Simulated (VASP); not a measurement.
Set up this calculation in VASP 6.6.1, as the native input.

```yaml
Task: single point
Functional: r2SCAN
Potentials_or_basis: VASP PAW PBE potentials, release 64 (Lu)
Cutoff: 660 eV
k_mesh: 8 × 8 × 8
Occupations: methfessel-paxton, width 0.05 eV
Spin: no spin polarisation
Dipole_correction: no
Further_INCAR_settings: ALGO = Normal; EDIFF = 1e-06; NBANDS = 18
```

Lu:

```
Lu
1.0
     0.00000    2.21227    2.21227
     2.21227    0.00000    2.21227
     2.21227    2.21227    0.00000
Lu
1
Direct
  0.00000 0.00000 0.00000
```

This isn't the form of Lu at room conditions, which is hcp.

The input as run:

POSCAR

```
Lu
1.0
    0.0000000000      2.2122728317      2.2122728317
    2.2122728317      0.0000000000      2.2122728317
    2.2122728317      2.2122728317      0.0000000000
Lu
1
Direct
    0.0000000000      0.0000000000      0.0000000000
```

INCAR.step1

```
SYSTEM = Lu
ALGO     = Normal         ! electronic algorithm
EDIFF    = 1E-5           ! SCF threshold, eV
ENCUT    = 660            ! plane-wave cutoff, eV
GGA      = PE             ! functional
GGA_COMPAT= .FALSE.      
ISMEAR   = 1              ! smearing method
LASPH    = .TRUE.         ! aspherical terms in the spheres
LCHARG   = .FALSE.        ! write CHGCAR
LREAL    = .FALSE.        ! projectors in reciprocal space
LWAVE    = .TRUE.         ! write WAVECAR
NBANDS   = 18             ! bands
NELM     = 120            ! most SCF steps
PREC     = Accurate       ! precision mode
SIGMA    = 0.05           ! smearing width, eV
```

INCAR.step2

```
SYSTEM = Lu
ALGO     = Normal         ! electronic algorithm
EDIFF    = 1E-6           ! SCF threshold, eV
ENCUT    = 660            ! plane-wave cutoff, eV
GGA_COMPAT= .FALSE.      
ISIF     = 2              ! what is computed and relaxed
ISMEAR   = 1              ! smearing method
ISTART   = 1            
LASPH    = .TRUE.         ! aspherical terms in the spheres
LCHARG   = .TRUE.         ! write CHGCAR
LELF     = .TRUE.         ! ELF
LMIXTAU  = .TRUE.       
LREAL    = .FALSE.        ! projectors in reciprocal space
LVHAR    = .TRUE.       
LWAVE    = .FALSE.        ! write WAVECAR
METAGGA  = R2SCAN         ! meta-GGA
NBANDS   = 18             ! bands
NELM     = 120            ! most SCF steps
PREC     = Accurate       ! precision mode
SIGMA    = 0.05           ! smearing width, eV
```

KPOINTS

```
k-points
0
G
  8 8 8
  0 0 0
```

Potentials or basis: VASP PAW PBE potentials, release 64 (Lu).

The run is started by

```sh
$ cat potpaw_PBE.64/Lu/POTCAR > POTCAR
$ cp INCAR.step1 INCAR
$ mpirun -np 1 vasp_std > vasp.out
$ cp INCAR.step2 INCAR
$ mpirun -np 1 vasp_std > vasp.out
```

Results of the run:

| Property | Result |
| --- | --- |
| Pressure | 21.0 GPa |
| Band gap on the k mesh | zero (an odd number of electrons rules out a gap without spin polarisation) |

Caveat: the cell stands under pressure; the PAW data sets were made with another functional, which shifts forces and pressure a little; spin-orbit coupling is left out, which moves the levels of the heavy elements.

It took 61 s on 1 thread of Intel Xeon 8481C, with other jobs on the host, peak memory 0.19 GiB.
